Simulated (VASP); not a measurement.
# TeWSe in VASP: single point with HSE06

Aim: the single point of TeWSe with HSE06.

All numbers are computed with VASP 6.6.1; they aren't measurements. Logs are shortened: lines on timing, memory, paths and dates and some standing lists are left out, and cuts for length are marked.

## 1. The cell of the first run

The cell holds a slab with vacuum, 3 atoms: a = 3.292 Å, b = 3.292 Å, c = 25.040 Å, α = 90.00°, β = 90.00°, γ = 120.00°.

## 2. Single point, HSE06

The input, POSCAR:

```
TeWSe
1.0
    3.2924392197      0.0000000000      0.0000000000
   -1.6462196099      2.8513360047      0.0000000000
    0.0000000000      0.0000000000     25.0400000000
Se W Te
1 1 1
Direct
    0.0000000000      0.0000000000      0.5540514256
    0.3333333333      0.6666666667      0.6196658109
    0.0000000000      0.0000000000      0.6956005891
```

The input, INCAR.step1:

```
  PREC = Accurate
  ENCUT = 400
  EDIFF = 1E-5
  ISMEAR = 0
  SIGMA = 0.04
  LREAL = False
  LASPH = True
  NELM = 120
  ALGO = Normal
  ISIF = 2
  LWAVE = True
  LCHARG = False
  LDIPOL = True
  IDIPOL = 3
  DIPOL = 0.5 0.5 0.623
  GGA = PE
  NBANDS = 20
  GGA_COMPAT = False
  NELMDL = -8
```

The input, INCAR.step2:

```
  PREC = Accurate
  ENCUT = 400
  EDIFF = 1E-6
  ISMEAR = 0
  SIGMA = 0.04
  LREAL = False
  LASPH = True
  NELM = 120
  ALGO = Normal
  ISIF = 2
  LWAVE = False
  LCHARG = False
  LDIPOL = True
  IDIPOL = 3
  DIPOL = 0.5 0.5 0.623
  GGA = PE
  LHFCALC = True
  HFSCREEN = 0.2079
  PRECFOCK = Normal
  ISTART = 1
  NBANDS = 20
  GGA_COMPAT = False
```

The input, KPOINTS:

```
Automatic mesh
0
Gamma
  6 6 1
```

Potentials or basis: VASP PAW PBE potentials, release 64 (Se, W_sv, Te).

Command:

```
$ cat potpaw_PBE.64/Se/POTCAR potpaw_PBE.64/W_sv/POTCAR potpaw_PBE.64/Te/POTCAR > POTCAR
$ cp INCAR.step1 INCAR
$ mpirun -np 1 vasp_std > vasp.out
$ cp INCAR.step2 INCAR
$ mpirun -np 1 vasp_std > vasp.out
```

OUTCAR:

```text
PREC = Accurate
   ENCUT = 400
   EDIFF = 1E-6
   ISMEAR = 0
   LREAL = False
   LASPH = True
   NELM = 120
   ISIF = 2
   GGA = PE
   LHFCALC = True
   HFSCREEN = 0.2079
   PRECFOCK = Normal
   ISTART = 1

 ion  position               nearest neighbor table
   1  0.000  0.000  0.554-   2 2.51   2 2.51   2 2.51
   2  0.333  0.667  0.620-   1 2.51   1 2.51   1 2.51   3 2.69   3 2.69   3 2.69
   3  0.000  0.000  0.696-   2 2.69   2 2.69   2 2.69

  LATTYP: Found a hexagonal cell.
 ALAT       =     3.2924392197
 C/A-ratio  =     7.6053036454

  Lattice vectors:

 A1 = (   3.2924392197,   0.0000000000,   0.0000000000)
 A2 = (  -1.6462196099,   2.8513360047,   0.0000000000)
 A3 = (   0.0000000000,   0.0000000000,  25.0400000000)

Analysis of symmetry for initial positions (statically):
=====================================================================
 Subroutine PRICEL returns:
 Original cell was already a primitive cell.

 Routine SETGRP: Setting up the symmetry group for a
 hexagonal supercell.

 Subroutine GETGRP returns: Found  6 space group operations
 (whereof  6 operations were pure point group operations)
 out of a pool of 24 trial point group operations.

The static configuration has the point symmetry C_3v.

Analysis of symmetry for dynamics (positions and initial velocities):
=====================================================================
 Subroutine PRICEL returns:
 Original cell was already a primitive cell.

 Routine SETGRP: Setting up the symmetry group for a
 hexagonal supercell.

 Subroutine GETGRP returns: Found  6 space group operations
 (whereof  6 operations were pure point group operations)
 out of a pool of 24 trial point group operations.

The dynamic configuration has the point symmetry C_3v.

 Subroutine INISYM returns: Found  6 space group operations
 (whereof  6 operations are pure point group operations),
 and found     1 'primitive' translations

----------------------------------------------------------------------------------------

                                     Primitive cell

  volume of cell :     235.0718

  direct lattice vectors                    reciprocal lattice vectors
     3.292439220  0.000000000  0.000000000     0.303726184  0.175356394  0.000000000
    -1.646219610  2.851336005  0.000000000     0.000000000  0.350712788  0.000000000
     0.000000000  0.000000000 25.040000000     0.000000000  0.000000000  0.039936102

  length of vectors
     3.292439220  3.292439220 25.040000000     0.350712788  0.350712788  0.039936102

[... 79 lines left out ...]
   ISMEAR =     0;   SIGMA  =   0.04  broadening in eV -4-tet -1-fermi 0-gaus
   EFERMI_NEDOS =   21; number of points for ismear=-14 and -15
   IALGO  =     38    algorithm
   IMIX   =      1    mixing-type and parameters
     AMIX     =   0.40;   BMIX     =  1.00
     AMIX_MAG =   1.60;   BMIX_MAG =  1.00
  volume/ion in A,a.u.               =      78.36       528.78
  Fermi-wavevector in a.u.,A,eV,Ry     =   0.785837  1.485017  8.402138  0.617540
  Thomas-Fermi vector in A             =   1.890254
   LORBIT       =      0    0 simple, 1 ext, 2 COOP (PROOUT), +10 PAW based schemes
   GGA     = PE    functional components
   LHFCALC =     T    Hartree Fock is set to
   PRECFOCK=normal    Normal, Fast or Accurate (Low or Medium for compatibility)
   ENCUT4O =  -1.0   cutoff for four orbital integrals eV
   NKREDX  =     1    reduce k-point grid by
   NKREDY  =     1    reduce k-point grid by
   NKREDZ  =     1    reduce k-point grid by
   AEXX    =    0.2500 exact exchange contribution
   HFSCREEN=    0.2079 screening length (either q_TF or 0.3 A-1)
   HFSCREENC=   0.2079 screening length for correlation (either q_TF or 0.3 A-1)
   ENCUTFOCK=  -1.0 apply spherical cutoff to Coloumb kernel
   IVDW    =     0    specifies the selected vdW correction
   LEPSILON=     F    determine dielectric tensor
   LRPA    =     F    only Hartree local field effects (RPA)
 non-spin polarized calculation
 Gauss-broadening in eV      SIGMA  =   0.04
  energy-cutoff  :      400.00
  volume of cell :      235.07
 maximum number of plane-waves:      4317
 NGX is ok and might be reduce to    24
  NGX = 18; NGY = 18; NGZ =140

 number of electron      25.9999996 magnetization

 dipolmoment           0.000000      0.000000     -0.037477 electrons x Angstroem

 Free energy of the ion-electron system (eV)
  ---------------------------------------------------
  ext. energy  EPLUGINS =         0.00000000
  ---------------------------------------------------
  free energy    TOTEN  =       -24.37198010 eV

  energy without entropy =      -24.37198010  energy(sigma->0) =      -24.37198010

 E-fermi :  -1.4929     XC(G=0):  -2.8942

 val. band max:       -1.8149168844   @ k =   0.3333   0.3333   0.0000
 cond. band min:       0.1062398255   @ k =   0.1667   0.1667   0.0000
 fundamental gap:      1.9211567099
 Fermi energy:        -1.4929140480

 k-point     1 :       0.0000    0.0000    0.0000
  band No.  band energies     occupation
      1     -79.5758      2.00000
      2     -42.4458      2.00000
      3     -42.2066      2.00000
      4     -42.2066      2.00000
      5     -17.7083      2.00000
      6     -16.1042      2.00000
[... 150 lines left out ...]
     19       5.0704      0.00000
     20       7.1268      0.00000

------------------------ aborting loop because EDIFF is reached ----------------------------------------

 vacuum level on the upper side and lower side of the slab       (xc-potential included)        -0.492         0.352

  FORCE on cell =-STRESS in cart. coord.  units (eV):
  Direction    XX          YY          ZZ          XY          YZ          ZX
  --------------------------------------------------------------------------------------
  -------------------------------------------------------------------------------------
  Total        2.8516185      2.8516185     -0.1476967     -0.0000000      0.0000000      0.0000000
  in kB       19.4357596     19.4357596     -1.0066554     -0.0000000      0.0000000      0.0000000
  external PRESSURE =      12.6216213 kB  Pullay stress =       0.0000000 kB

 VOLUME and BASIS-vectors are now :
 -----------------------------------------------------------------------------
  energy-cutoff  :      400.00
  volume of cell :      235.07
      direct lattice vectors                 reciprocal lattice vectors
     3.292439220  0.000000000  0.000000000     0.303726184  0.175356394  0.000000000
    -1.646219610  2.851336005  0.000000000     0.000000000  0.350712788  0.000000000
     0.000000000  0.000000000 25.040000000     0.000000000  0.000000000  0.039936102

 POSITION                                       TOTAL-FORCE (eV/Angst)
 -----------------------------------------------------------------------------------
      0.00000      0.00000     13.87345        -0.000000      0.000000     -0.043467
     -0.00000      1.90089     15.51643         0.000000     -0.000000      0.153538
      0.00000      0.00000     17.41784        -0.000000      0.000000     -0.110071
 -----------------------------------------------------------------------------------
    total drift:                               -0.000000     -0.000000     -0.000218

  FREE ENERGIE OF THE ION-ELECTRON SYSTEM (eV)
  ---------------------------------------------------
  free  energy   TOTEN  =       -24.3719800955 eV

  energy  without entropy=      -24.3719800955  energy(sigma->0) =      -24.37198010

 vacuum level on the upper side and lower side of the slab         2.895         3.772
```

OUTCAR.step1:

```text
PREC = Accurate
   ENCUT = 400
   EDIFF = 1E-5
   ISMEAR = 0
   LREAL = False
   LASPH = True
   NELM = 120
   ISIF = 2
   GGA = PE
   NELMDL = -8

[... 371 lines left out ...]
      0.00000      0.00000     17.41784         0.000000     -0.000000      0.551163
 -----------------------------------------------------------------------------------
    total drift:                               -0.000000     -0.000000      0.000918

  FREE ENERGIE OF THE ION-ELECTRON SYSTEM (eV)
  ---------------------------------------------------
  free  energy   TOTEN  =       -20.2628166306 eV

  energy  without entropy=      -20.2628166306  energy(sigma->0) =      -20.26281663

 vacuum level on the upper side and lower side of the slab         3.043         3.760
```

OSZICAR.step1:

```text
N       E                     dE             d eps       ncg     rms          rms(c)
DAV:   1     0.156980294370E+03    0.15698E+03   -0.11807E+04   336   0.819E+02
DAV:   2    -0.895647652042E+01   -0.16594E+03   -0.16238E+03   384   0.208E+02
DAV:   3    -0.208227504810E+02   -0.11866E+02   -0.11793E+02   356   0.555E+01
[... 15 lines left out ...]
DAV:  19    -0.202626700639E+02   -0.96227E-04   -0.23286E-05   296   0.179E-02    0.134E-02
DAV:  20    -0.202627317273E+02   -0.61663E-04   -0.30448E-06   260   0.108E-02    0.478E-03
DAV:  21    -0.202627843610E+02   -0.52634E-04   -0.22735E-06   276   0.641E-03    0.827E-03
DAV:  22    -0.202628073005E+02   -0.22939E-04   -0.10238E-06   264   0.547E-03    0.234E-03
DAV:  23    -0.202628166306E+02   -0.93302E-05   -0.15252E-07   240   0.157E-03
   1 F= -.20262817E+02 E0= -.20262817E+02  d E =-.939397E-34
```

Run time: 20 min. Hardware: 1 thread of AMD EPYC 7R13 (Zen 3), shared host; peak memory 0.41 GiB.

What came out:

```
Free energy            : -24.3720 eV
Largest force          : 0.154 eV/Å
Band gap on the k mesh : 1.92 eV (least direct gap 2.38 eV)
```

Forces in eV/Å, atoms in the order of the input:
```
Se   0.000  0.000 -0.043
W    0.000  0.000  0.154
Te   0.000  0.000 -0.110
```

Caveat: the PAW data sets were made with another functional, which shifts forces and pressure a little; spin-orbit coupling is left out, which moves the levels of the heavy elements.
